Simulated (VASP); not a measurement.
# LiZn (I4_1/amd) in VASP: a series of runs

Runs on LiZn. Level: LDA. Tasks: electric field gradients.

All numbers are computed with VASP 6.6.1; they aren't measurements. Logs are shortened: lines on timing, memory, paths and dates and some standing lists are left out, and cuts for length are marked.

**1. The cell of the first run**

The structure is tetragonal, space group I4_1/amd (No. 141). Conventional cell: a = 4.400 Å, b = 4.400 Å, c = 6.346 Å, α = 90.00°, β = 90.00°, γ = 90.00°. Li (site symmetry -4m2) has 4 Li at 2.71 Å and 10 Zn at 2.71 to 3.17 Å within 3.6 Å. Zn (site symmetry -4m2) has 10 Li at 2.71 to 3.17 Å and 4 Zn at 2.71 Å within 3.6 Å.

**2. Electric field gradients, LDA (zz strain of +2 %)**

INCAR reads:

```
SYSTEM = LiZn
ALGO = Normal ; EDIFF = 1E-8
ENCUT = 520 ; GGA = CA
ISIF = 2 ; ISMEAR = -1
LASPH = .True. ; LCHARG = .False.
LEFG = .True. ; LREAL = .False.
LWAVE = .False. ; NBANDS = 23
NELM = 80 ; PREC = Accurate
SIGMA = 0.08
```

KPOINTS reads:

```
k-points
0
Gamma
  9 9 9
  0 0 0
```

POSCAR reads:

```
LiZn
1.0
    0.0000000000      3.1110000000      3.1732200000
    3.1110000000      0.0000000000      3.1732200000
    3.1110000000      3.1110000000      0.0000000000
Li Zn
2 2
Direct
    0.5000000000      0.5000000000      0.5000000000
    0.7500000000      0.7500000000      0.7500000000
    0.0000000000      0.0000000000      0.0000000000
    0.2500000000      0.2500000000      0.2500000000
```

Potentials or basis: VASP PAW LDA potentials, release 64 (Li_sv, Zn).

Run with:

```console
cat potpaw_LDA.64/Li_sv/POTCAR potpaw_LDA.64/Zn/POTCAR > POTCAR
mpirun -np 1 vasp_std > vasp.out
```

OUTCAR:

```text
SYSTEM = LiZn
   EDIFF = 1E-8
   ENCUT = 520
   GGA = CA
   ISIF = 2
   ISMEAR = -1
   LASPH = .True.
   LREAL = .False.
   NELM = 80
   PREC = Accurate

 ion  position               nearest neighbor table
   1  0.500  0.500  0.500-   4 2.71   4 2.71   4 2.71   4 2.71
   2  0.750  0.750  0.750-   3 2.71   3 2.71   3 2.71   3 2.71
   3  0.000  0.000  0.000-   2 2.71   2 2.71   2 2.71   2 2.71   4 2.71   4 2.71   4 2.71   4 2.71

   4  0.250  0.250  0.250-   3 2.71   3 2.71   3 2.71   1 2.71   3 2.71   1 2.71   1 2.71   1 2.71

  LATTYP: Found a body centered tetragonal cell.
 ALAT       =     4.3996183925
 C/A-ratio  =     1.4424978336

  Lattice vectors:

 A1 = (  -3.1110000000,   0.0000000000,   3.1732200000)
 A2 = (   3.1110000000,   0.0000000000,   3.1732200000)
 A3 = (   0.0000000000,   3.1110000000,  -3.1732200000)

Analysis of symmetry for initial positions (statically):
=====================================================================
 Subroutine PRICEL returns:
 Original cell was already a primitive cell.

 Routine SETGRP: Setting up the symmetry group for a
 body centered tetragonal supercell.

 Subroutine GETGRP returns: Found 16 space group operations
 (whereof  8 operations were pure point group operations)
 out of a pool of 16 trial point group operations.

The static configuration has the point symmetry D_2d.
 The point group associated with its full space group is D_4h.

Analysis of symmetry for dynamics (positions and initial velocities):
=====================================================================
 Subroutine PRICEL returns:
 Original cell was already a primitive cell.

 Routine SETGRP: Setting up the symmetry group for a
 body centered tetragonal supercell.

 Subroutine GETGRP returns: Found 16 space group operations
 (whereof  8 operations were pure point group operations)
 out of a pool of 16 trial point group operations.

The dynamic configuration has the point symmetry D_2d.
 The point group associated with its full space group is D_4h.

 Subroutine INISYM returns: Found 16 space group operations
 (whereof  8 operations are pure point group operations),
 and found     1 'primitive' translations

----------------------------------------------------------------------------------------

                                     Primitive cell

  volume of cell :      61.4229

  direct lattice vectors                    reciprocal lattice vectors
     0.000000000  3.111000000  3.173220000    -0.160720026  0.160720026  0.157568653
     3.111000000  0.000000000  3.173220000     0.160720026 -0.160720026  0.157568653
     3.111000000  3.111000000  0.000000000     0.160720026  0.160720026 -0.157568653

  length of vectors
     4.443832374  4.443832374  4.399618393     0.276567774  0.276567774  0.276567774

  position of ions in fractional coordinates (direct lattice)
     0.500000000  0.500000000  0.500000000
     0.750000000  0.750000000  0.750000000
     0.000000000  0.000000000  0.000000000
     0.250000000  0.250000000  0.250000000

  ion indices of the primitive-cell ions
   primitive index   ion index
                 1           1
                 2           2
                 3           3
                 4           4

----------------------------------------------------------------------------------------

 KPOINTS: k-points

Automatic generation of k-mesh.
 Grid dimensions read from file:
 generate k-points for:    9    9    9

[... 43 lines left out ...]
  0.444444  0.444444  0.000000      2.000000
 [... further k-points ...]
   k-points           NKPTS =     75   k-points in BZ     NKDIM =     75   number of bands    NBANDS=     23
   number of dos      NEDOS =    301   number of ions     NIONS =      4
   total plane-waves  NPLWV =  46656
   dimension x,y,z NGX =    36 NGY =   36 NGZ =   36
   dimension x,y,z NGXF=    72 NGYF=   72 NGZF=   72
   ions per type =               2   2
   NGX,Y,Z   is equivalent  to a cutoff of  13.47, 13.47, 13.60 a.u.
   NGXF,Y,Z  is equivalent  to a cutoff of  26.94, 26.94, 27.21 a.u.
 SYSTEM =  LiZn
   PREC   = accura    normal or accurate (medium, high low for compatibility)
   ISTART =      0    job   : 0-new  1-cont  2-samecut
   ICHARG =      2    charge: 1-file 2-atom 10-const
   ISPIN  =      1    spin polarized calculation?
   LNONCOLLINEAR =      F non collinear calculations
   LSORBIT =      F    spin-orbit coupling
   LASPH  =      T    aspherical Exc in radial PAW
   ENCUT  =  520.0 eV  38.22 Ry    6.18 a.u.   8.26  8.26  8.18*2*pi/ulx,y,z
   NELM   =     80;   NELMIN=  2; NELMDL= -5     # of ELM steps
   EDIFF  = 0.1E-07   stopping-criterion for ELM
   LREAL  =      F    real-space projection
   EDIFFG = 0.1E-06   stopping-criterion for IOM
   NSW    =      0    number of steps for IOM
   IBRION =     -1    ionic relax: 0-MD 1-quasi-New 2-CG
   NFREE  =      0    steps in history (QN), initial steepest desc. (CG)
   ISIF   =      2    stress and relaxation
   ISYM   =      2    0-nonsym 1-usesym 2-fastsym
   POTIM  = 0.5000    time-step for ionic-motion
   TEBEG  =    0.0;   TEEND  =   0.0 temperature during run
   PSTRESS=    0.0 pullay stress
   NELECT =      30.0000    total number of electrons
   NUPDOWN=      -1.0000    fix difference up-down
   EMIN   =  10.00;   EMAX   =-10.00  energy-range for DOS
   EFERMI =   0.00;   METHOD = LEGACY
   ISMEAR =    -1;   SIGMA  =   0.08  broadening in eV -4-tet -1-fermi 0-gaus
   EFERMI_NEDOS =   21; number of points for ismear=-14 and -15
   IALGO  =     38    algorithm
   IMIX   =      4    mixing-type and parameters
     AMIX     =   0.40;   BMIX     =  1.00
     AMIX_MAG =   1.60;   BMIX_MAG =  1.00
  volume/ion in A,a.u.               =      15.36       103.63
  Fermi-wavevector in a.u.,A,eV,Ry     =   1.289254  2.436337 22.615279  1.662176
  Thomas-Fermi vector in A             =   2.421158
   LORBIT       =      0    0 simple, 1 ext, 2 COOP (PROOUT), +10 PAW based schemes
   GGA     = CA    functional components
   LHFCALC =     F    Hartree Fock is set to
   AEXX    =    0.0000 exact exchange contribution
   IVDW    =     0    specifies the selected vdW correction
   LEPSILON=     F    determine dielectric tensor
   LRPA    =     F    only Hartree local field effects (RPA)
 non-spin polarized calculation
  energy-cutoff  :      520.00
  volume of cell :       61.42
 maximum number of plane-waves:      1680
 NGX is ok and might be reduce to    36

 number of electron      30.0000003 magnetization

 Free energy of the ion-electron system (eV)
  ---------------------------------------------------
  ext. energy  EPLUGINS =         0.00000000
  ---------------------------------------------------
  free energy    TOTEN  =        -8.62401229 eV

  energy without entropy =       -8.60006588  energy(sigma->0) =       -8.61203909

 E-fermi :   1.7536     XC(G=0):  -9.9041

 val. band max:        1.7260899462   @ k =   0.3333   0.1111   0.2222
 cond. band min:       1.7598463978   @ k =   0.3333   0.2222   0.1111
 fundamental gap:      0.0337564516
 Fermi energy:         1.7535863912

 k-point     1 :       0.0000    0.0000    0.0000
  band No.  band energies     occupation
      1     -43.3644      2.00000
      2     -43.3145      2.00000
      3      -5.7046      2.00000
      4      -5.5621      2.00000
      5      -5.5621      2.00000
      6      -5.5536      2.00000
[... 613 lines left out ...]
     22      12.6622      0.00000
     23      13.2693      0.00000

 [... further k-points ...]

------------------------ aborting loop because EDIFF is reached ----------------------------------------

  FORCE on cell =-STRESS in cart. coord.  units (eV):
  Direction    XX          YY          ZZ          XY          YZ          ZX
  --------------------------------------------------------------------------------------
  -------------------------------------------------------------------------------------
  Total       -2.2791403     -2.2791403     -2.4656905      0.0000000      0.0000000      0.0000000
  in kB      -59.4499427    -59.4499427    -64.3159884      0.0000000      0.0000000      0.0000000
  external PRESSURE =     -61.0719579 kB  Pullay stress =       0.0000000 kB

 VOLUME and BASIS-vectors are now :
 -----------------------------------------------------------------------------
  energy-cutoff  :      520.00
  volume of cell :       61.42
      direct lattice vectors                 reciprocal lattice vectors
     0.000000000  3.111000000  3.173220000    -0.160720026  0.160720026  0.157568653
     3.111000000  0.000000000  3.173220000     0.160720026 -0.160720026  0.157568653
     3.111000000  3.111000000  0.000000000     0.160720026  0.160720026 -0.157568653

 POSITION                                       TOTAL-FORCE (eV/Angst)
 -----------------------------------------------------------------------------------
      3.11100      3.11100      3.17322         0.000000      0.000000      0.000000
      4.66650      4.66650      4.75983        -0.000000     -0.000000     -0.000000
      0.00000      0.00000      0.00000        -0.000000     -0.000000     -0.000000
      1.55550      1.55550      1.58661         0.000000      0.000000     -0.000000
 -----------------------------------------------------------------------------------
    total drift:                                0.000000      0.000000      0.000000

  FREE ENERGIE OF THE ION-ELECTRON SYSTEM (eV)
  ---------------------------------------------------
  free  energy   TOTEN  =        -8.6240122946 eV

  energy  without entropy=       -8.6000658813  energy(sigma->0) =       -8.61203909

 Electric field gradients (V/A^2)
---------------------------------------------------------------------
 ion       V_xx      V_yy      V_zz      V_xy      V_xz      V_yz
---------------------------------------------------------------------
   1      -0.027    -0.027     0.054    -0.005    -0.004    -0.004
   2      -0.027    -0.027     0.054    -0.005    -0.004    -0.004
   3       0.122     0.122    -0.244    -0.005    -0.004    -0.004
   4       0.122     0.122    -0.244    -0.005    -0.004    -0.004
---------------------------------------------------------------------

 Electric field gradients after diagonalization (V/A^2)
 (convention: |V_zz| > |V_xx| > |V_yy|)
----------------------------------------------------------------------
 ion       V_xx      V_yy      V_zz     asymmetry (V_yy - V_xx)/ V_zz
----------------------------------------------------------------------
   1      -0.032    -0.022     0.054       0.178
   2      -0.032    -0.022     0.054       0.178
   3       0.127     0.117    -0.244       0.043
   4       0.127     0.117    -0.244       0.043
----------------------------------------------------------------------

           NMR quadrupolar parameters

 Cq : quadrupolar parameter    Cq=e*Q*V_zz/h
 eta: asymmetry parameters     (V_yy - V_xx)/ V_zz
 Q  : nuclear electric quadrupole moment in mb (millibarn)
----------------------------------------------------------------------
 ion       Cq(MHz)       eta       Q (mb)
----------------------------------------------------------------------
   1       0.000       0.178       1.000
   2       0.000       0.178       1.000
   3      -0.001       0.043       1.000
   4      -0.001       0.043       1.000
----------------------------------------------------------------------
```

It took 2.9 min on 1 thread of Intel Xeon 8481C, shared host; peak memory 0.22 GiB.

Results:

```yaml
Free_energy: -8.6240 eV
Band_gap_on_the_k_mesh: zero (bands 15 and 16 overlap by 4.41 eV)
Largest_electric_field_gradient_by_atom: Li +0.05; Zn -0.24 V/Å²
```

Caveat: the cell differs from its parent crystal (zz strain of +2 %); the cutoff is under 1.25 times the usual one of these potentials, so pressure, stress and relaxed cells hold a basis-set (Pulay) error; without QUAD_EFG the Cq values of the log hold for a quadrupole moment of 1 mb, not for the nuclei.

**3. Electric field gradients, LDA (zz strain of +2 %)**

INCAR reads:

```
  ALGO = Normal
  EDIFF = 1E-8
  ENCUT = 520
  GGA = CA
  ISIF = 2
  ISMEAR = -1
  LASPH = True
  LCHARG = False
  LEFG = True
  LREAL = False
  LWAVE = False
  NBANDS = 23
  NELM = 100
  PREC = Accurate
  SIGMA = 0.08
```

KPOINTS reads:

```
k-points
0
Gamma
  9 9 9
```

POSCAR is that of step 2.

Potentials or basis: VASP PAW LDA potentials, release 64 (Li_sv, Zn).

Run with:

```console
cat potpaw_LDA.64/Li_sv/POTCAR potpaw_LDA.64/Zn/POTCAR > POTCAR
mpirun -np 1 vasp_std > vasp.out
```

OUTCAR:

```text
EDIFF = 1E-8
   ENCUT = 520
   GGA = CA
   ISIF = 2
   ISMEAR = -1
   LASPH = True
   LREAL = False
   NELM = 100
   PREC = Accurate

 ion  position               nearest neighbor table
   1  0.500  0.500  0.500-   4 2.71   4 2.71   4 2.71   4 2.71
   2  0.750  0.750  0.750-   3 2.71   3 2.71   3 2.71   3 2.71
   3  0.000  0.000  0.000-   2 2.71   2 2.71   2 2.71   2 2.71   4 2.71   4 2.71   4 2.71   4 2.71

   4  0.250  0.250  0.250-   3 2.71   3 2.71   3 2.71   1 2.71   3 2.71   1 2.71   1 2.71   1 2.71

  LATTYP: Found a body centered tetragonal cell.
[... 858 lines left out ...]
 ion       V_xx      V_yy      V_zz      V_xy      V_xz      V_yz
---------------------------------------------------------------------
   1      -0.027    -0.027     0.054    -0.005    -0.004    -0.004
   2      -0.027    -0.027     0.054    -0.005    -0.004    -0.004
   3       0.122     0.122    -0.244    -0.005    -0.004    -0.004
   4       0.122     0.122    -0.244    -0.005    -0.004    -0.004
---------------------------------------------------------------------

 Electric field gradients after diagonalization (V/A^2)
 (convention: |V_zz| > |V_xx| > |V_yy|)
----------------------------------------------------------------------
 ion       V_xx      V_yy      V_zz     asymmetry (V_yy - V_xx)/ V_zz
----------------------------------------------------------------------
   1      -0.032    -0.022     0.054       0.178
   2      -0.032    -0.022     0.054       0.178
   3       0.127     0.117    -0.244       0.043
   4       0.127     0.117    -0.244       0.043
----------------------------------------------------------------------

           NMR quadrupolar parameters

 Cq : quadrupolar parameter    Cq=e*Q*V_zz/h
 eta: asymmetry parameters     (V_yy - V_xx)/ V_zz
 Q  : nuclear electric quadrupole moment in mb (millibarn)
----------------------------------------------------------------------
 ion       Cq(MHz)       eta       Q (mb)
----------------------------------------------------------------------
   1       0.000       0.178       1.000
   2       0.000       0.178       1.000
   3      -0.001       0.043       1.000
   4      -0.001       0.043       1.000
----------------------------------------------------------------------
```

It took 2.2 min on 1 thread of Intel Xeon 8481C, shared host; peak memory 0.23 GiB.

What came out:

| Quantity | Value |
| --- | --- |
| Free energy | -8.6240 eV |
| Band gap on the k mesh | zero (bands 15 and 16 overlap by 4.41 eV) |
| Largest electric field gradient by atom | Li +0.05; Zn -0.24 V/Å² |

Caveat: the cell differs from its parent crystal (zz strain of +2 %); the cutoff is under 1.25 times the usual one of these potentials, so pressure, stress and relaxed cells hold a basis-set (Pulay) error; without QUAD_EFG the Cq values of the log hold for a quadrupole moment of 1 mb, not for the nuclei.

The gap in the log of VASP goes by the Fermi energy; the results here count the filled bands.